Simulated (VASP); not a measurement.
# SiGe5 (P-6m2) in VASP: a series of runs

SiGe5 is run at these levels: PBE; tasks: single point.

Everything below comes from runs of VASP 6.6.1. Logs are shortened: lines on timing, memory, paths and dates and some standing lists are left out, and cuts for length are marked.

**1. The cell of the first run**

Symmetry: P-6m2, No. 187, hexagonal system. The conventional cell has a = 2.975 Å, b = 2.975 Å, c = 14.990 Å, α = 90.00°, β = 90.00°, γ = 120.00°. Within 3.8 Å of Si (site symmetry -6m2) lie 6 Ge at 2.85 Å and 6 Si at 2.98 Å. Within 3.8 Å of Ge (site symmetry 3m) lie 3 Si at 2.85 Å and 9 Ge at 2.98 to 3.14 Å. Ge (site symmetry 3m) has 12 Ge at 2.98 to 3.14 Å within 3.9 Å. Ge (site symmetry -6m2) has 12 Ge at 2.98 to 3.11 Å within 3.9 Å.

The cell was generated, and may not be a known phase.

**2. Single point, PBE**

Contents of INCAR:

```
SYSTEM = SiGe5
PREC = Accurate
ENCUT = 500
EDIFF = 1E-6
ISMEAR = 0
SIGMA = 0.2
LREAL = .False.
LASPH = .True.
NELM = 120
ALGO = Normal
ISIF = 2
LWAVE = .False.
LCHARG = .True.
GGA = PE
LELF = .True.
LVHAR = .True.
NBANDS = 46
GGA_COMPAT = .False.
```

Contents of KPOINTS:

```
regular mesh
0
Gamma
  6 6 1
  0 0 0
```

Contents of POSCAR:

```
SiGe5
1.0
    2.9751019279      0.0000000000      0.0000000000
   -1.4875509639      2.5765138484      0.0000000000
    0.0000000000      0.0000000000     14.9904616672
Si Ge
1 5
Direct
    0.0000000000      0.0000000000      0.0000000000
    0.6666666667      0.3333333333      0.8482833344
    0.0000000000      0.0000000000      0.6730984751
    0.6666666667      0.3333333333      0.5000000000
    0.0000000000      0.0000000000      0.3269015249
    0.6666666667      0.3333333333      0.1517166656
```

Potentials or basis: VASP PAW PBE potentials, release 64 (Si, Ge_d).

Started as:

```bash
> cat potpaw_PBE.64/Si/POTCAR potpaw_PBE.64/Ge_d/POTCAR > POTCAR
> mpirun -np 1 vasp_std > vasp.out
```

OUTCAR:

```text
SYSTEM = SiGe5
   PREC = Accurate
   ENCUT = 500
   EDIFF = 1E-6
   ISMEAR = 0
   LREAL = .False.
   LASPH = .True.
   NELM = 120
   ISIF = 2
   GGA = PE

 ion  position               nearest neighbor table
   1  0.000  0.000  0.000-   2 2.85   6 2.85   2 2.85   6 2.85   2 2.85   6 2.85
   2  0.667  0.333  0.848-   1 2.85   1 2.85   1 2.85
   3  0.000  0.000  0.673-
   4  0.667  0.333  0.500-
   5  0.000  0.000  0.327-
   6  0.667  0.333  0.152-   1 2.85   1 2.85   1 2.85

  LATTYP: Found a hexagonal cell.
 ALAT       =     2.9751019279
 C/A-ratio  =     5.0386380132

  Lattice vectors:

 A1 = (   2.9751019279,   0.0000000000,   0.0000000000)
 A2 = (  -1.4875509639,   2.5765138484,   0.0000000000)
 A3 = (   0.0000000000,   0.0000000000,  14.9904616672)

Analysis of symmetry for initial positions (statically):
=====================================================================
 Subroutine PRICEL returns:
 Original cell was already a primitive cell.

 Routine SETGRP: Setting up the symmetry group for a
 hexagonal supercell.

 Subroutine GETGRP returns: Found 12 space group operations
 (whereof 12 operations were pure point group operations)
 out of a pool of 24 trial point group operations.

The static configuration has the point symmetry D_3h.

Analysis of symmetry for dynamics (positions and initial velocities):
=====================================================================
 Subroutine PRICEL returns:
 Original cell was already a primitive cell.

 Routine SETGRP: Setting up the symmetry group for a
 hexagonal supercell.

 Subroutine GETGRP returns: Found 12 space group operations
 (whereof 12 operations were pure point group operations)
 out of a pool of 24 trial point group operations.

The dynamic configuration has the point symmetry D_3h.

 Subroutine INISYM returns: Found 12 space group operations
 (whereof 12 operations are pure point group operations),
 and found     1 'primitive' translations

----------------------------------------------------------------------------------------

                                     Primitive cell

  volume of cell :     114.9078

  direct lattice vectors                    reciprocal lattice vectors
     2.975101928  0.000000000  0.000000000     0.336122938  0.194060669  0.000000000
    -1.487550964  2.576513848  0.000000000     0.000000000  0.388121337  0.000000000
     0.000000000  0.000000000 14.990461667     0.000000000  0.000000000  0.066709086

  length of vectors
     2.975101928  2.975101928 14.990461667     0.388121337  0.388121337  0.066709086

  position of ions in fractional coordinates (direct lattice)
     0.000000000  0.000000000  0.000000000
     0.666666667  0.333333333  0.848283334
     0.000000000  0.000000000  0.673098475
     0.666666667  0.333333333  0.500000000
     0.000000000  0.000000000  0.326901525
     0.666666667  0.333333333  0.151716666

  ion indices of the primitive-cell ions
   primitive index   ion index
                 1           1
                 2           2
                 3           3
                 4           4
                 5           5
                 6           6

----------------------------------------------------------------------------------------

 KPOINTS: regular mesh

Automatic generation of k-mesh.
 Grid dimensions read from file:
 generate k-points for:    6    6    1

 Generating k-lattice:

  Cartesian coordinates                     Fractional coordinates (reciprocal lattice)
     0.056020490  0.032343445  0.000000000     0.166666667 -0.000000000  0.000000000
     0.000000000  0.064686890  0.000000000     0.000000000  0.166666667  0.000000000
     0.000000000  0.000000000  0.066709086     0.000000000  0.000000000  1.000000000

  Length of vectors
     0.064686890  0.064686890  0.066709086

  Shift w.r.t. Gamma in fractional coordinates (k-lattice)
     0.000000000  0.000000000  0.000000000

 Subroutine IBZKPT returns following result:
 ===========================================

 Found      7 irreducible k-points:

 Following reciprocal coordinates:
            Coordinates               Weight
  0.000000  0.000000  0.000000      1.000000
  0.166667 -0.000000  0.000000      6.000000
  0.333333  0.000000  0.000000      6.000000
  0.500000  0.000000  0.000000      3.000000
  0.166667  0.166667  0.000000      6.000000
  0.333333  0.166667  0.000000     12.000000
  0.333333  0.333333  0.000000      2.000000
   k-points           NKPTS =      7   k-points in BZ     NKDIM =      7   number of bands    NBANDS=     46
   number of dos      NEDOS =    301   number of ions     NIONS =      6
   total plane-waves  NPLWV =  64512
   dimension x,y,z NGX =    24 NGY =   24 NGZ =  112
   dimension x,y,z NGXF=    48 NGYF=   48 NGZF=  224
   ions per type =               1   5
   NGX,Y,Z   is equivalent  to a cutoff of  13.41, 13.41, 12.42 a.u.
   NGXF,Y,Z  is equivalent  to a cutoff of  26.82, 26.82, 24.84 a.u.
 SYSTEM =  SiGe5
   PREC   = accura    normal or accurate (medium, high low for compatibility)
   ISTART =      0    job   : 0-new  1-cont  2-samecut
   ICHARG =      2    charge: 1-file 2-atom 10-const
   ISPIN  =      1    spin polarized calculation?
   LNONCOLLINEAR =      F non collinear calculations
   LSORBIT =      F    spin-orbit coupling
   LASPH  =      T    aspherical Exc in radial PAW
   ENCUT  =  500.0 eV  36.75 Ry    6.06 a.u.   5.42  5.42 27.33*2*pi/ulx,y,z
   NELM   =    120;   NELMIN=  2; NELMDL= -5     # of ELM steps
   EDIFF  = 0.1E-05   stopping-criterion for ELM
   LREAL  =      F    real-space projection
   EDIFFG = 0.1E-04   stopping-criterion for IOM
   NSW    =      0    number of steps for IOM
   IBRION =     -1    ionic relax: 0-MD 1-quasi-New 2-CG
   NFREE  =      0    steps in history (QN), initial steepest desc. (CG)
   ISIF   =      2    stress and relaxation
   ISYM   =      2    0-nonsym 1-usesym 2-fastsym
   POTIM  = 0.5000    time-step for ionic-motion
   TEBEG  =    0.0;   TEEND  =   0.0 temperature during run
   PSTRESS=    0.0 pullay stress
   NELECT =      74.0000    total number of electrons
   NUPDOWN=      -1.0000    fix difference up-down
   EMIN   =  10.00;   EMAX   =-10.00  energy-range for DOS
   EFERMI =   0.00;   METHOD = LEGACY
   ISMEAR =     0;   SIGMA  =   0.20  broadening in eV -4-tet -1-fermi 0-gaus
   EFERMI_NEDOS =   21; number of points for ismear=-14 and -15
   IALGO  =     38    algorithm
   IMIX   =      4    mixing-type and parameters
     AMIX     =   0.40;   BMIX     =  1.00
     AMIX_MAG =   1.60;   BMIX_MAG =  1.00
  volume/ion in A,a.u.               =      19.15       129.24
  Fermi-wavevector in a.u.,A,eV,Ry     =   1.413738  2.671578 27.193357  1.998655
  Thomas-Fermi vector in A             =   2.535353
   LORBIT       =      0    0 simple, 1 ext, 2 COOP (PROOUT), +10 PAW based schemes
   GGA     = PE    functional components
   LHFCALC =     F    Hartree Fock is set to
   AEXX    =    0.0000 exact exchange contribution
   IVDW    =     0    specifies the selected vdW correction
   LEPSILON=     F    determine dielectric tensor
   LRPA    =     F    only Hartree local field effects (RPA)
 non-spin polarized calculation
 Gauss-broadening in eV      SIGMA  =   0.20
  energy-cutoff  :      500.00
  volume of cell :      114.91
 maximum number of plane-waves:      2995
 NGX is ok and might be reduce to    24
   NGX = 11   NGY = 11   NGZ = 55

 number of electron      73.9999968 magnetization

 Free energy of the ion-electron system (eV)
  ---------------------------------------------------
  ext. energy  EPLUGINS =         0.00000000
  ---------------------------------------------------
  free energy    TOTEN  =       -25.53899383 eV

  energy without entropy =      -25.45636719  energy(sigma->0) =      -25.49768051

 E-fermi :   6.6521     XC(G=0): -11.0210

 val. band max:        6.5813354050   @ k =   0.3333   0.1667   0.0000
 cond. band min:       6.7910194349   @ k =   0.3333   0.1667   0.0000
 fundamental gap:      0.2096840299
 Fermi energy:         6.6520963697

 k-point     1 :       0.0000    0.0000    0.0000
  band No.  band energies     occupation
      1     -18.1181      2.00000
      2     -18.1181      2.00000
      3     -18.1175      2.00000
      4     -18.1175      2.00000
      5     -18.1141      2.00000
      6     -18.1136      2.00000
[... 38 lines left out ...]
     45      15.0213      0.00000
     46      15.0217      0.00000

 k-point     2 :       0.1667   -0.0000    0.0000
  band No.  band energies     occupation
      1     -18.1260      2.00000
      2     -18.1259      2.00000
      3     -18.0986      2.00000
      4     -18.0983      2.00000
      5     -18.0958      2.00000
      6     -18.0951      2.00000
[... 38 lines left out ...]
     45      12.8704      0.00000
     46      13.8929      0.00000

 k-point     3 :       0.3333    0.0000    0.0000
  band No.  band energies     occupation
      1     -18.1440      2.00000
      2     -18.1428      2.00000
      3     -18.1014      2.00000
      4     -18.0999      2.00000
      5     -18.0939      2.00000
      6     -18.0920      2.00000
[... 38 lines left out ...]
     45      11.6946      0.00000
     46      11.9149      0.00000

 k-point     4 :       0.5000    0.0000    0.0000
  band No.  band energies     occupation
      1     -18.1531      2.00000
      2     -18.1513      2.00000
      3     -18.1096      2.00000
      4     -18.1076      2.00000
      5     -18.1052      2.00000
      6     -18.1048      2.00000
[... 38 lines left out ...]
     45      10.6750      0.00000
     46      10.9260      0.00000

 k-point     5 :       0.1667    0.1667    0.0000
  band No.  band energies     occupation
      1     -18.1219      2.00000
      2     -18.1214      2.00000
      3     -18.0992      2.00000
      4     -18.0985      2.00000
      5     -18.0898      2.00000
      6     -18.0863      2.00000
[... 38 lines left out ...]
     45      11.2327      0.00000
     46      11.8681      0.00000

 k-point     6 :       0.3333    0.1667    0.0000
  band No.  band energies     occupation
      1     -18.1265      2.00000
      2     -18.1251      2.00000
      3     -18.1016      2.00000
      4     -18.1002      2.00000
      5     -18.0831      2.00000
      6     -18.0819      2.00000
[... 38 lines left out ...]
     45       9.3761      0.00000
     46       9.3945      0.00000

 k-point     7 :       0.3333    0.3333    0.0000
  band No.  band energies     occupation
      1     -18.0985      2.00000
      2     -18.0941      2.00000
      3     -18.0893      2.00000
      4     -18.0875      2.00000
      5     -18.0795      2.00000
      6     -18.0773      2.00000
[... 38 lines left out ...]
     45       7.7152      0.00000
     46      10.5887      0.00000

------------------------ aborting loop because EDIFF is reached ----------------------------------------

  FORCE on cell =-STRESS in cart. coord.  units (eV):
  Direction    XX          YY          ZZ          XY          YZ          ZX
  --------------------------------------------------------------------------------------
  -------------------------------------------------------------------------------------
  Total       -0.1307507     -0.1307507      0.0600398     -0.0000000      0.0000000     -0.0000000
  in kB       -1.8230783     -1.8230783      0.8371449     -0.0000000      0.0000000     -0.0000000
  external PRESSURE =      -0.9363372 kB  Pullay stress =       0.0000000 kB

 VOLUME and BASIS-vectors are now :
 -----------------------------------------------------------------------------
  energy-cutoff  :      500.00
  volume of cell :      114.91
      direct lattice vectors                 reciprocal lattice vectors
     2.975101928  0.000000000  0.000000000     0.336122938  0.194060669  0.000000000
    -1.487550964  2.576513848  0.000000000     0.000000000  0.388121337  0.000000000
     0.000000000  0.000000000 14.990461667     0.000000000  0.000000000  0.066709086

 POSITION                                       TOTAL-FORCE (eV/Angst)
 -----------------------------------------------------------------------------------
      0.00000      0.00000      0.00000         0.000000      0.000000      0.000000
      1.48755      0.85884     12.71616         0.000000      0.000000      0.076181
      0.00000      0.00000     10.09006        -0.000000     -0.000000      0.001086
      1.48755      0.85884      7.49523         0.000000      0.000000      0.000000
      0.00000      0.00000      4.90040        -0.000000     -0.000000     -0.001086
      1.48755      0.85884      2.27430         0.000000      0.000000     -0.076181
 -----------------------------------------------------------------------------------
    total drift:                               -0.000000      0.000000      0.000000

  FREE ENERGIE OF THE ION-ELECTRON SYSTEM (eV)
  ---------------------------------------------------
  free  energy   TOTEN  =       -25.5389938302 eV

  energy  without entropy=      -25.4563671892  energy(sigma->0) =      -25.49768051
```

Run time: 45 s. Hardware: 1 thread of Intel Xeon 8481C, shared host; peak memory 0.24 GiB.

What came out:

```yaml
Free_energy: -25.5390 eV
Pressure: -0.1 GPa
Largest_force: 0.076 eV/Å
Band_gap_on_the_k_mesh: zero (bands 37 and 38 overlap by 9.03 eV)
```

Forces in eV/Å, atoms in the order of the input:
```
Si   0.000  0.000  0.000
Ge   0.000  0.000  0.076
Ge   0.000  0.000  0.001
Ge   0.000  0.000  0.000
Ge   0.000  0.000 -0.001
Ge   0.000  0.000 -0.076
```

Levels at points of the mesh, in eV from the Fermi level:
| k point | band 35 | band 36 | band 37 | band 38 | band 39 | band 40 |
| --- | --- | --- | --- | --- | --- | --- |
| (0.00, 0.00, 0.00) | 3.55 | 3.80 | 6.58 | 6.58 | 7.51 | 7.51 |
| (0.50, 0.00, 0.00) | -3.63 | -2.63 | -1.70 | -0.81 | 1.26 | 2.31 |

Caveat: the k points lie up to 0.42 Å⁻¹ apart, too coarse for converged energies and pressures of a metal.

**3. Single point, PBE**

This run uses another cell than the first one, of 19.62 Å³/atom.

Contents of INCAR:

```
PREC = Accurate ; ENCUT = 500
EDIFF = 1E-6 ; ISMEAR = 0
SIGMA = 0.2 ; LREAL = False
LASPH = True ; NELM = 120
ALGO = Normal ; ISIF = 2
LWAVE = False ; LCHARG = True
GGA = PE ; LELF = True
LVHAR = True ; NBANDS = 46
GGA_COMPAT = False
```

Contents of KPOINTS:

```
regular mesh
0
Gamma
  6 6 2
```

Contents of POSCAR:

```
SiGe5
1.0
    3.6526063632     -0.0000000032      0.0000000000
   -1.8263031789      3.1632499022      0.0000000000
    0.0000000000      0.0000000000     10.1903015289
Si Ge
1 5
Direct
    0.6666666667      0.3333333333      0.5000000000
    0.6666666667      0.3333333333      0.8350009103
    0.0000000000      0.0000000000      0.0000000000
    0.6666666667      0.3333333333      0.1649990897
    0.0000000000      0.0000000000      0.3501594575
    0.0000000000      0.0000000000      0.6498405425
```

Potentials or basis: VASP PAW PBE potentials, release 64 (Si, Ge_d).

Started as:

```bash
> cat potpaw_PBE.64/Si/POTCAR potpaw_PBE.64/Ge_d/POTCAR > POTCAR
> mpirun -np 1 vasp_std > vasp.out
```

Wall time 1.7 min (1 thread of Intel Xeon 8481C, shared host); peak memory 0.25 GiB.

It converged, with:

- Free energy: -26.0937 eV
- Pressure: 0.2 GPa
- Largest force: 0.016 eV/Å
- Band gap on the k mesh: zero (bands 37 and 38 overlap by 4.45 eV)

Forces in eV/Å, atoms in the order of the input:
```
Si   0.000  0.000  0.000
Ge   0.000  0.000  0.013
Ge   0.000  0.000  0.000
Ge   0.000  0.000 -0.013
Ge   0.000  0.000  0.016
Ge   0.000  0.000 -0.016
```

Stress tensor (GPa, compression positive):
```
0.26 0.00 0.00
0.00 0.26 0.00
0.00 0.00 0.15
```

Levels at points of the mesh, in eV from the Fermi level:
```csv
k point,band 34,band 35,band 36,band 37,band 38,band 39,band 40,band 41
"(0.00, 0.00, 0.00)",0.05,1.28,1.28,1.99,1.99,2.33,2.71,3.69
"(0.50, 0.00, 0.00)",-2.43,-2.07,-1.93,-0.79,-0.10,0.22,1.82,1.97
"(0.00, 0.00, 0.50)",0.82,0.82,1.23,1.26,3.11,3.11,3.13,3.13
"(0.50, 0.00, 0.50)",-1.90,-1.48,-1.39,-1.28,0.84,1.08,1.15,1.31
```

The gap in the log of VASP goes by the Fermi energy; the results here count the filled bands.